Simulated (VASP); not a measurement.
Set up this calculation in VASP 6.6.1, as the native input.

```
Task                   : relaxation of cell and atoms
Functional             : PBEsol
Potentials or basis    : VASP PAW PBE potentials, release 64 (Ca_sv, S)
Cutoff                 : 500 eV
k mesh                 : 8 × 8 × 8
Occupations            : gaussian, width 0.02 eV
Spin                   : no spin polarisation
Dipole correction      : no
Further INCAR settings : ALGO = Normal; EDIFF = 1e-07; IBRION = 2; EDIFFG = -0.002; NSW = 100; ISIF = 3
```

The structure of CaS lies in POSCAR:

```
CaS
1.0
    0.0000000000      2.8250000000      2.8250000000
    2.8250000000      0.0000000000      2.8250000000
    2.8250000000      2.8250000000      0.0000000000
Ca S
1 1
Direct
    0.0000000000      0.0000000000      0.0000000000
    0.5000000000      0.5000000000      0.5000000000
```

These files were run (other wordings do the same):

INCAR

```
SYSTEM = CaS
ALGO = Normal
EDIFF = 1E-7
EDIFFG = -0.002
ENCUT = 500
GGA = PS
GGA_COMPAT = .FALSE.
IBRION = 2
ISIF = 3
ISMEAR = 0
LASPH = .TRUE.
LCHARG = .FALSE.
LREAL = .FALSE.
LWAVE = .FALSE.
NELM = 120
NELMIN = 4
NSW = 100
PREC = Accurate
SIGMA = 0.02
```

KPOINTS

```
k-points
0
G
  8 8 8
  0 0 0
```

Potentials or basis: VASP PAW PBE potentials, release 64 (Ca_sv, S).

Run with:

```console
$ cat potpaw_PBE.64/Ca_sv/POTCAR potpaw_PBE.64/S/POTCAR > POTCAR
$ mpirun -np 1 vasp_std > vasp.out
```

It gave:

- Relaxed volume: 22.41 Å³/atom
- Relaxed cell: a = 3.987 Å, b = 3.987 Å, c = 3.987 Å, α = 60.00°, β = 60.00°, γ = 60.00°
- Space group after relaxing (to 0.1 Å): Fm-3m (No. 225)
- Energy gained by relaxing: 0.2 meV/atom
- Ionic steps: 3
- Pressure after relaxing: 0.0 GPa
- Band gap on the k mesh: 2.16 eV (least direct gap 3.00 eV)

Caveat: the PAW data sets were made with another functional, which shifts forces and pressure a little.

It took 36 s on 1 thread of Intel(R) Xeon(R) Platinum 8259CL CPU @ 2.50GHz (Skylake/Cascade Lake) (shared host), peak memory 0.18 GiB.
